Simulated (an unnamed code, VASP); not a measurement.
## Two plane-wave programs on YN

The input INCAR:

```
PREC = Accurate
ENCUT = 600
EDIFF = 1E-6
ISMEAR = 0
SIGMA = 0.01
LREAL = False
LASPH = True
NELM = 120
ALGO = Normal
ISIF = 2
LWAVE = False
LCHARG = False
GGA = PE
NBANDS = 15
GGA_COMPAT = False
```

Contents of KPOINTS:

```
Automatic mesh
0
Gamma
  8 8 8
```

The input POSCAR:

```
YN
1.0
    0.0000000000      2.6337218759      2.6337218759
    2.6337218759      0.0000000000      2.6337218759
    2.6337218759      2.6337218759      0.0000000000
Y N
1 1
Direct
    0.0000000000      0.0000000000      0.0000000000
    0.2500000000      0.2500000000      0.2500000000
```

Input for the unnamed code:

```yaml
crystal:
  lattice:
    - [0.0, 2.6337218759, 2.6337218759]
    - [2.6337218759, 0.0, 2.6337218759]
    - [2.6337218759, 2.6337218759, 0.0]
  atoms:
    - { symbol: "Y", position: [0.0, 0.0, 0.0] }
    - { symbol: "N", position: [0.25, 0.25, 0.25] }
kpoints:
  mp_grid: { grid: [8, 8, 8] }
hamiltonian:
  xc: pbe
scf:
  occupations: { method: fixed }
output:
  optics: { e_range: [0, 14], de: 0.05, sigma: 0.1, bands: auto }
  write_density: true
  write_potential: true
  elf: true
  volumetric_format: npy
```

Alike in both runs: task single point; functional PBE; k mesh 8 × 8 × 8; no spin polarisation.

|  | VASP | unnamed code |
| --- | --- | --- |
| version | VASP 6.6.1 | unnamed code |
| potentials or method | VASP PAW PBE potentials, release 64 (Y_sv, N) | plane waves, PAW |
| plane-wave cutoff (eV) | 600 | 420 |
| occupations | gaussian, width 0.01 eV | fixed |
| valence electrons in the cell | 16 | 16 |

|  | VASP | unnamed code | unnamed code less VASP |
| --- | --- | --- | --- |
| gap on the k mesh at the Fermi level (eV) | 2.06 | 2.07 | +0.015 |

Time and hardware:

|  | unnamed code | VASP |
| --- | --- | --- |
| wall time | 5.6 s | not given |
| run on | 4 threads | 1 core |
| processor | Arm Neoverse V1 | AMD EPYC 7R13 |
| launch command | `dft run input.yaml --threads 4 --pin off --max-ram 3686MiB --backend cpu --events-out ev --progress --plain --runs-dir out` | `mpirun -np 1 vasp_std > vasp.out` |

Each time is that of a single run on a shared host, so it is rough. A run may also have computed things that aren't shown. The unnamed code was a development build.
